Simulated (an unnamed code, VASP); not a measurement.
Ca8CO in VASP and in the unnamed code

```
Ca C O
1.0
     7.81324    0.00000    0.00000
    -3.90662    6.76646    0.00000
     0.00000    0.00000   21.14775
Ca C O
8 1 1
Direct
  0.33333 0.16667 0.18915
  0.33333 0.66667 0.18915
  0.83333 0.16667 0.18915
  0.83333 0.66667 0.18915
  0.16667 0.33333 0.33090
  0.16667 0.83333 0.33090
  0.66667 0.33333 0.33090
  0.66667 0.83333 0.33090
  0.50000 0.00000 0.36825
  0.50000 0.00000 0.42263
```

Alike in both runs: task single point; functional PBE; k mesh 6 × 6 × 1; occupations gaussian, width 0.1 eV; no spin polarisation.

```csv
,VASP,unnamed code
version,VASP 6.6.1,unnamed code
potentials or method,"VASP PAW PBE potentials, release 64 (Ca_sv, C, O)","scalar-relativistic, plane waves, PAW"
plane-wave cutoff (eV),520,420
valence electrons in the cell,90,90
```

|  | VASP | unnamed code | unnamed code less VASP |
| --- | --- | --- | --- |
| gap on the k mesh at the Fermi level (eV) | none | none | - |
| rms of the force components (eV/Å) | 1.810 | 1.588 | -0.2223 |

Atom by atom the forces differ by 0.224 eV/Å (rms over components). A gap of «none» marks a metal or a gap that the smearing closes. The functional is the same, so the differences come from potentials, cutoffs and numerics.

Noted on VASP's run: the standard files for N, O and F lose accuracy on very short bonds.

Time and hardware:

|  | VASP | unnamed code |
| --- | --- | --- |
| wall time | not given | 7.3 s |
| run on | 1 core | 4 threads |
| processor | Intel Xeon 8259CL | AMD EPYC 9B14 (Zen 4) |
| launch command | `mpirun -np 1 vasp_std > vasp.out` | `dft run input.yaml --threads 4 --pin off --max-ram 12288MiB --backend cpu --events-out ev --progress --plain --runs-dir out` |

Each run was timed once on a host shared with other jobs, which can slow it. A run may also have computed things that aren't shown. The unnamed code was a development build.
